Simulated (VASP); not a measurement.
Wanted: the native input for a VASP 6.6.1 run.

```
Task                   : single point
Functional             : PBE
Potentials or basis    : VASP PAW PBE potentials, release 64 (H, W_sv, Cl)
Cutoff                 : 500 eV
k mesh                 : 5 × 5 × 2
Occupations            : gaussian, width 0.2 eV
Spin                   : no spin polarisation
Dipole correction      : no
Further INCAR settings : ALGO = Normal; EDIFF = 1e-06; NBANDS = 32
```

The structure of H3WCl4 lies in POSCAR:

```
H3WCl4
1.0
    3.9137387523      0.0000000000      0.0000000000
   -1.9568693762      3.3893971833      0.0000000000
    0.0000000000      0.0000000000      8.9493885568
H W Cl
3 1 4
Direct
    0.0000000000      0.0000000000      0.5000000000
    0.0000000000      0.0000000000      0.2056200897
    0.0000000000      0.0000000000      0.7943799103
    0.0000000000      0.0000000000      0.0000000000
    0.3333333333      0.6666666667      0.8866424354
    0.3333333333      0.6666666667      0.3703763264
    0.6666666667      0.3333333333      0.1133575646
    0.6666666667      0.3333333333      0.6296236736
```

The cell was generated, and may not be a known phase.

One way to write it, as run:

INCAR

```
SYSTEM = H3WCl4
PREC = Accurate ; ENCUT = 500
EDIFF = 1E-6 ; ISMEAR = 0
SIGMA = 0.2 ; LREAL = .FALSE.
LASPH = .TRUE. ; NELM = 120
ALGO = Normal ; ISIF = 2
LWAVE = .FALSE. ; LCHARG = .FALSE.
GGA = PE ; NBANDS = 32
GGA_COMPAT = .FALSE.
```

KPOINTS

```
Automatic mesh
0
G
  5 5 2
  0 0 0
```

Potentials or basis: VASP PAW PBE potentials, release 64 (H, W_sv, Cl).

The run is started by

```console
$ cat potpaw_PBE.64/H/POTCAR potpaw_PBE.64/W_sv/POTCAR potpaw_PBE.64/Cl/POTCAR > POTCAR
$ mpirun -np 1 vasp_std > vasp.out
```

It gave:

```json
{
 "Pressure": "0.3 GPa",
 "Largest force": "0.039 eV/Å",
 "Band gap on the k mesh": "zero (an odd number of electrons rules out a gap without spin polarisation)"
}
```

Caveat: the k points lie up to 0.37 Å⁻¹ apart, too coarse for converged energies and pressures of a metal; spin-orbit coupling is left out, which moves the levels of the heavy elements; an odd number of electrons without spin polarisation forces a metal; a magnetic or distorted state may lie lower.

Run time: 66 s on 1 thread of Intel(R) Xeon(R) Processor (Emerald Rapids), on a shared host, peak memory 0.25 GiB.
